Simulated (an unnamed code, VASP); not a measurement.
**Be3CdS2: VASP beside the unnamed code**

```
Be Cd S
1.0
     3.35739   -4.68129   -0.66468
     3.35739    4.68129   -0.66468
    -0.78380    0.00000    3.18572
Be Cd S
3 1 2
Direct
  0.00000 0.50000 0.50000
  0.50000 0.00000 0.50000
  0.50000 0.50000 0.50000
  0.00000 0.00000 0.00000
  0.66226 0.33774 0.00000
  0.33774 0.66226 0.00000
```

Change from the starting cell: species swapped into the YB2Ir3 type (C2/m, No. 12).

Alike in both runs: task relaxation of cell and atoms; functional PBE; k mesh 8 × 8 × 12; occupations gaussian, width 0.1 eV; no spin polarisation.

|  | VASP | unnamed code |
| --- | --- | --- |
| version | VASP 6.6.1 | unnamed code |
| potentials or method | VASP PAW PBE potentials, release 64 (Be, Cd, S) | scalar-relativistic, plane waves, PAW |
| plane-wave cutoff (eV) | 600 | 420 |
| valence electrons in the cell | 30 | 38 |

|  | VASP | unnamed code | unnamed code less VASP |
| --- | --- | --- | --- |
| gap on the k mesh at the Fermi level, each at its own relaxed structure (eV) | none | none | - |
| relaxed volume (Å³/atom) | 15.88 | 15.88 | -0.002 |
| relaxed length of the cell vector where the two differ most in proportion (Å) | 5.800 | 5.799 | -0.0005 |

A gap of «none» marks a metal or a gap that the smearing closes. VASP's potentials hold 30 valence electrons a cell and the unnamed code's 38, so a difference there can come from the potentials and not from the codes.

How long it took:

|  | VASP | unnamed code |
| --- | --- | --- |
| wall time | not given | 48 s |
| run on | 1 core | 1 thread |
| processor | virtual AMD Turin | Intel Xeon at 2.7 GHz |
| launch command | `mpirun -np 1 vasp_std > vasp.out` | `dft run input.yaml --threads 1 --pin off --max-ram 2560MiB --backend cpu --events-out ev --progress --plain --runs-dir out` |

Each run was timed once on a host shared with other jobs, which can slow it. The unnamed code's time covers its whole relaxation, of 2 steps. The unnamed code was a development build.
